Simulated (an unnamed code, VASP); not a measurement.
**Mg3CO3: VASP beside the unnamed code**

```
O Mg C
1.0
     3.00859    0.00000    0.00000
    -1.50429    2.60552    0.00000
     0.00000    0.00000   23.07900
O Mg C
3 3 1
Direct
  0.33333 0.66667 0.17332
  0.00000 0.00000 0.27976
  0.66667 0.33333 0.38785
  0.66667 0.33333 0.22654
  0.33333 0.66667 0.32819
  0.00000 0.00000 0.43672
  0.55556 0.44444 0.57667
```

Alike in both runs: task single point; functional PBE; k mesh 9 × 9 × 1; occupations gaussian, width 0.05 eV; collinear spin.

```csv
,VASP,unnamed code
version,VASP 6.6.1,unnamed code
potentials or method,"VASP PAW PBE potentials, release 64 (O, Mg, C)","scalar-relativistic, plane waves, PAW"
plane-wave cutoff (eV),520,420
valence electrons in the cell,28,52
```

```tsv
	VASP	unnamed code	unnamed code less VASP
gap on the k mesh at the Fermi level (eV)	none	none	-
rms of the force components (eV/Å)	0.797	0.803	+0.0058
net moment per atom (μB)	0.23	0.23	-0.001
size of the moment on the site where the two differ most (μB)	0.42	0.73	+0.306
```

Site moments also hang on the region over which each program counts them. A gap of «none» marks a metal or a gap that the smearing closes. VASP's potentials hold 28 valence electrons a cell and the unnamed code's 52, so a difference there can come from the potentials and not from the codes. The unnamed code's warnings: vacuum below fermi.

Run times:

- unnamed code: 18 s of wall time on 2 threads of an AMD EPYC 9R45 (Zen 5), started by `dft run input.yaml --threads 2 --pin off --max-ram 6144MiB --backend cpu --events-out ev --progress --plain --runs-dir out`.

Each time is that of a single run on a host shared with other jobs, which can slow it. A time includes anything else that the run computed. The unnamed code was a development build. These times show the scale of the cost.
